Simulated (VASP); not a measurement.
# Co (P6_3/mmc) in VASP: further runs

Aim: see how the results for Co move with the level of theory and the settings. Levels: BLYP+D4, PBE, PBEsol, PBE+D3(BJ), HSE06. Tasks: single point.

Everything below comes from runs of VASP 6.6.1. Logs are shortened: lines on timing, memory, paths and dates and some standing lists are left out, and cuts for length are marked.

## 1. The cell of the first run

It takes space group P6_3/mmc (No. 194, hexagonal). The conventional cell has a = 2.455 Å, b = 2.455 Å, c = 3.994 Å, α = 90.00°, β = 90.00°, γ = 120.00°. Co (site symmetry -6m2) has 12 Co at 2.45 to 2.46 Å within 3.2 Å.

## 2. Single point, BLYP+D4, collinear spin, ferromagnetic start

Contents of INCAR:

```
PREC = Accurate
ENCUT = 690
EDIFF = 1E-6
ISMEAR = -1
SIGMA = 0.05
LREAL = False
LASPH = True
NELM = 200
ALGO = Normal
ISIF = 2
LWAVE = False
LCHARG = False
ISPIN = 2
MAGMOM = 2 2
LORBIT = 11
LMAXMIX = 4
GGA = B5
ALDAX = 1.0
AGGAX = 1.0
AGGAC = 1.0
ALDAC = 0.0
IVDW = 13
VDW_S6 = 1.0
VDW_S8 = 2.34076671
VDW_A1 = 0.44488865
VDW_A2 = 4.0933009
NBANDS = 28
GGA_COMPAT = False
```

Contents of KPOINTS:

```
Automatic mesh
0
Gamma
  12 12 7
```

Contents of POSCAR:

```
Co
1.0
    2.4554087999      0.0000000000      0.0000000000
   -1.2277044000      2.1264463974      0.0000000000
    0.0000000000      0.0000000000      3.9941557227
Co
2
Direct
    0.6666666667      0.3333333333      0.7500000000
    0.3333333333      0.6666666667      0.2500000000
```

Potentials or basis: VASP PAW PBE potentials, release 64 (Co_sv).

Started as:

```console
$ cat potpaw_PBE.64/Co_sv/POTCAR > POTCAR
$ mpirun -np 1 vasp_std > vasp.out
```

OUTCAR:

```text
PREC = Accurate
   ENCUT = 690
   EDIFF = 1E-6
   ISMEAR = -1
   LREAL = False
   LASPH = True
   NELM = 200
   ISIF = 2
   ISPIN = 2
   LORBIT = 11
   GGA = B5
   IVDW = 13

 ion  position               nearest neighbor table
   1  0.667  0.333  0.750-   2 2.45   2 2.45   2 2.45   2 2.45   2 2.45   2 2.45
   2  0.333  0.667  0.250-   1 2.45   1 2.45   1 2.45   1 2.45   1 2.45   1 2.45

  LATTYP: Found a hexagonal cell.
 ALAT       =     2.4554087999
 C/A-ratio  =     1.6266764715

  Lattice vectors:

 A1 = (   2.4554087999,   0.0000000000,   0.0000000000)
 A2 = (  -1.2277044000,   2.1264463974,   0.0000000000)
 A3 = (   0.0000000000,   0.0000000000,   3.9941557227)

Analysis of symmetry for initial positions (statically):
=====================================================================
 Subroutine PRICEL returns:
 Original cell was already a primitive cell.

 Routine SETGRP: Setting up the symmetry group for a
 hexagonal supercell.

 Subroutine GETGRP returns: Found 24 space group operations
 (whereof 12 operations were pure point group operations)
 out of a pool of 24 trial point group operations.

The static configuration has the point symmetry D_3d.
 The point group associated with its full space group is D_6h.

Analysis of symmetry for dynamics (positions and initial velocities):
=====================================================================
 Subroutine PRICEL returns:
 Original cell was already a primitive cell.

 Routine SETGRP: Setting up the symmetry group for a
 hexagonal supercell.

 Subroutine GETGRP returns: Found 24 space group operations
 (whereof 12 operations were pure point group operations)
 out of a pool of 24 trial point group operations.

The dynamic configuration has the point symmetry D_3d.
 The point group associated with its full space group is D_6h.

Analysis of structural, dynamic, and magnetic symmetry:
=====================================================================
 Subroutine PRICEL returns:
 Original cell was already a primitive cell.

 Routine SETGRP: Setting up the symmetry group for a
 hexagonal supercell.

 Subroutine GETGRP returns: Found 24 space group operations
 (whereof 12 operations were pure point group operations)
 out of a pool of 24 trial point group operations.

The overall configuration has the point symmetry D_3d.
 The point group associated with its full space group is D_6h.

 Subroutine INISYM returns: Found 24 space group operations
 (whereof 12 operations are pure point group operations),
 and found     1 'primitive' translations

----------------------------------------------------------------------------------------

                                     Primitive cell

  volume of cell :      20.8547

  direct lattice vectors                    reciprocal lattice vectors
     2.455408800  0.000000000  0.000000000     0.407264159  0.235134072  0.000000000
    -1.227704400  2.126446397  0.000000000     0.000000000  0.470268144  0.000000000
     0.000000000  0.000000000  3.994155723     0.000000000  0.000000000  0.250365802

  length of vectors
     2.455408800  2.455408800  3.994155723     0.470268144  0.470268144  0.250365802

  position of ions in fractional coordinates (direct lattice)
     0.666666667  0.333333333  0.750000000
     0.333333333  0.666666667  0.250000000

  ion indices of the primitive-cell ions
   primitive index   ion index
                 1           1
                 2           2

----------------------------------------------------------------------------------------

 KPOINTS: Automatic mesh

Automatic generation of k-mesh.
 Grid dimensions read from file:
 generate k-points for:   12   12    7

 Generating k-lattice:

  Cartesian coordinates                     Fractional coordinates (reciprocal lattice)
     0.033938680  0.019594506  0.000000000     0.083333333  0.000000000  0.000000000
     0.000000000  0.039189012  0.000000000     0.000000000  0.083333333  0.000000000
     0.000000000  0.000000000  0.035766543     0.000000000  0.000000000  0.142857143

  Length of vectors
     0.039189012  0.039189012  0.035766543

  Shift w.r.t. Gamma in fractional coordinates (k-lattice)
     0.000000000  0.000000000  0.000000000

 Subroutine IBZKPT returns following result:
 ===========================================

 Found     76 irreducible k-points:

 Following reciprocal coordinates:
            Coordinates               Weight
  0.000000  0.000000  0.000000      1.000000
  0.083333  0.000000  0.000000      6.000000
  0.166667  0.000000  0.000000      6.000000
  0.250000  0.000000  0.000000      6.000000
  0.333333 -0.000000  0.000000      6.000000
  0.416667 -0.000000  0.000000      6.000000
[... 16 lines left out ...]
  0.250000  0.000000  0.142857     12.000000
  0.333333 -0.000000  0.142857     12.000000
 [... further k-points ...]
   k-points           NKPTS =     76   k-points in BZ     NKDIM =     76   number of bands    NBANDS=     28
   number of dos      NEDOS =    301   number of ions     NIONS =      2
   total plane-waves  NPLWV =  20736
   dimension x,y,z NGX =    24 NGY =   24 NGZ =   36
   dimension x,y,z NGXF=    48 NGYF=   48 NGZF=   72
   ions per type =               2
   NGX,Y,Z   is equivalent  to a cutoff of  16.25, 16.25, 14.98 a.u.
   NGXF,Y,Z  is equivalent  to a cutoff of  32.50, 32.50, 29.97 a.u.
 SYSTEM =  unknown system
   PREC   = accura    normal or accurate (medium, high low for compatibility)
   ISTART =      0    job   : 0-new  1-cont  2-samecut
   ICHARG =      2    charge: 1-file 2-atom 10-const
   ISPIN  =      2    spin polarized calculation?
   LNONCOLLINEAR =      F non collinear calculations
   LSORBIT =      F    spin-orbit coupling
   LASPH  =      T    aspherical Exc in radial PAW
   ENCUT  =  690.0 eV  50.71 Ry    7.12 a.u.   5.26  5.26  8.55*2*pi/ulx,y,z
   NELM   =    200;   NELMIN=  2; NELMDL= -5     # of ELM steps
   EDIFF  = 0.1E-05   stopping-criterion for ELM
   LREAL  =      F    real-space projection
   EDIFFG = 0.1E-04   stopping-criterion for IOM
   NSW    =      0    number of steps for IOM
   IBRION =     -1    ionic relax: 0-MD 1-quasi-New 2-CG
   NFREE  =      0    steps in history (QN), initial steepest desc. (CG)
   ISIF   =      2    stress and relaxation
   ISYM   =      2    0-nonsym 1-usesym 2-fastsym
   POTIM  = 0.5000    time-step for ionic-motion
   TEBEG  =    0.0;   TEEND  =   0.0 temperature during run
   PSTRESS=    0.0 pullay stress
   NELECT =      34.0000    total number of electrons
   NUPDOWN=      -1.0000    fix difference up-down
   EMIN   =  10.00;   EMAX   =-10.00  energy-range for DOS
   EFERMI =   0.00;   METHOD = LEGACY
   ISMEAR =    -1;   SIGMA  =   0.05  broadening in eV -4-tet -1-fermi 0-gaus
   EFERMI_NEDOS =   21; number of points for ismear=-14 and -15
   IALGO  =     38    algorithm
   IMIX   =      4    mixing-type and parameters
     AMIX     =   0.40;   BMIX     =  1.00
     AMIX_MAG =   1.60;   BMIX_MAG =  1.00
  volume/ion in A,a.u.               =      10.43        70.37
  Fermi-wavevector in a.u.,A,eV,Ry     =   1.926786  3.641097 50.511666  3.712503
  Thomas-Fermi vector in A             =   2.959856
   LORBIT       =     11    0 simple, 1 ext, 2 COOP (PROOUT), +10 PAW based schemes
   GGA     = B5    functional components
   LHFCALC =     F    Hartree Fock is set to
   AEXX    =    0.0000 exact exchange contribution
   IVDW    =    13    specifies the selected vdW correction
   LEPSILON=     F    determine dielectric tensor
   LRPA    =     F    only Hartree local field effects (RPA)
 spin polarized calculation
  energy-cutoff  :      690.00
  volume of cell :       20.85
 maximum number of plane-waves:       871
 NGX is ok and might be reduce to    24

 number of electron      34.0000019 magnetization       3.0660179

 Free energy of the ion-electron system (eV)
  ---------------------------------------------------
  ext. energy  EPLUGINS =         0.00000000
  ---------------------------------------------------
  free energy    TOTEN  =       -12.13808561 eV

  energy without entropy =      -12.12209518  energy(sigma->0) =      -12.13009040

 E-fermi :  13.0935     XC(G=0): -13.5737

 val. band max:       13.0904251322   @ k =   0.4167   0.0833   0.4286
 cond. band min:      13.0980824166   @ k =   0.1667   0.0833   0.1429
 fundamental gap:      0.0076572844
 Fermi energy:        13.0934933029

 spin component 1

 k-point     1 :       0.0000    0.0000    0.0000
  band No.  band energies     occupation
      1     -82.4830      1.00000
      2     -82.4155      1.00000
      3     -46.1486      1.00000
      4     -45.8184      1.00000
      5     -45.8184      1.00000
      6     -45.7700      1.00000
[... 20 lines left out ...]
     27      39.7506      0.00000
     28      39.7506      0.00000
[... 683 lines left out ...]
 k-point    24 :       0.3333   -0.0000    0.1429
  band No.  band energies     occupation
      1     -82.4343      1.00000
      2     -82.3994      1.00000
      3     -46.0658      1.00000
      4     -45.9994      1.00000
      5     -45.9785      1.00000
      6     -45.8791      1.00000
[... 20 lines left out ...]
     27      36.9139      0.00000
     28      38.4466      0.00000

 [... further k-points ...]

 spin component 2

 k-point     1 :       0.0000    0.0000    0.0000
  band No.  band energies     occupation
      1     -80.5262      1.00000
      2     -80.4539      1.00000
      3     -44.2625      1.00000
      4     -43.9224      1.00000
      5     -43.9224      1.00000
      6     -43.8647      1.00000
[... 20 lines left out ...]
     27      40.1177      0.00000
     28      40.1177      0.00000
[... 683 lines left out ...]
 k-point    24 :       0.3333   -0.0000    0.1429
  band No.  band energies     occupation
      1     -80.4740      1.00000
      2     -80.4366      1.00000
      3     -44.1824      1.00000
      4     -44.1142      1.00000
      5     -44.0900      1.00000
      6     -43.9879      1.00000
[... 20 lines left out ...]
     27      37.2201      0.00000
     28      38.8179      0.00000

 [... further k-points ...]

------------------------ aborting loop because EDIFF is reached ----------------------------------------

  DFT-D4 for vdW energy calculation

  Edisp (eV):   -1.72353

  FORCE on cell =-STRESS in cart. coord.  units (eV):
  Direction    XX          YY          ZZ          XY          YZ          ZX
  --------------------------------------------------------------------------------------
  -------------------------------------------------------------------------------------
  Total       0.74842     0.74842     0.38800    -0.00000     0.00000     0.00000
  in kB      57.49794    57.49794    29.80850    -0.00000     0.00000     0.00000
  external pressure =       48.27 kB  Pullay stress =        0.00 kB

 VOLUME and BASIS-vectors are now :
 -----------------------------------------------------------------------------
  energy-cutoff  :      690.00
  volume of cell :       20.85
      direct lattice vectors                 reciprocal lattice vectors
     2.455408800  0.000000000  0.000000000     0.407264159  0.235134072  0.000000000
    -1.227704400  2.126446397  0.000000000     0.000000000  0.470268144  0.000000000
     0.000000000  0.000000000  3.994155723     0.000000000  0.000000000  0.250365802

 POSITION                                       TOTAL-FORCE (eV/Angst)
 -----------------------------------------------------------------------------------
      1.22770      0.70882      2.99562         0.000000     -0.000000      0.000000
     -0.00000      1.41763      0.99854        -0.000000      0.000000      0.000000
 -----------------------------------------------------------------------------------
    total drift:                               -0.000000      0.000000     -0.000000

  FREE ENERGIE OF THE ION-ELECTRON SYSTEM (eV)
  ---------------------------------------------------
  free  energy   TOTEN  =       -13.8616159596 eV

  energy  without entropy=      -13.8456255284  energy(sigma->0) =      -13.85362074

 total charge

# of ion       s       p       d       tot
------------------------------------------
    1        2.257   6.124   6.764  15.145
    2        2.257   6.124   6.764  15.145
--------------------------------------------------
tot          4.513  12.249  13.529  30.291

 magnetization (x)

# of ion       s       p       d       tot
------------------------------------------
    1       -0.006  -0.013   1.608   1.589
    2       -0.006  -0.013   1.608   1.589
--------------------------------------------------
tot         -0.011  -0.027   3.216   3.177
```

It took 56 s on 1 thread of Intel Xeon 6975P-C (Granite Rapids), shared host; peak memory 0.22 GiB.

Results:

* Free energy: -13.8616 eV
* Pressure: 4.8 GPa
* Net moment: 3.07 μB per cell
* Site moments: Co +1.59 μB
* Valence electrons inside the program's atomic spheres: Co 15.14
* Dispersion energy per atom: -0.862 eV

Stress tensor (GPa, compression positive):
```
5.75 0.00 0.00
0.00 5.75 0.00
0.00 0.00 2.98
```

Caveat: the cell stands under pressure; the PAW data sets were made with another functional, which shifts forces and pressure a little.

[end of part 1 of 2]
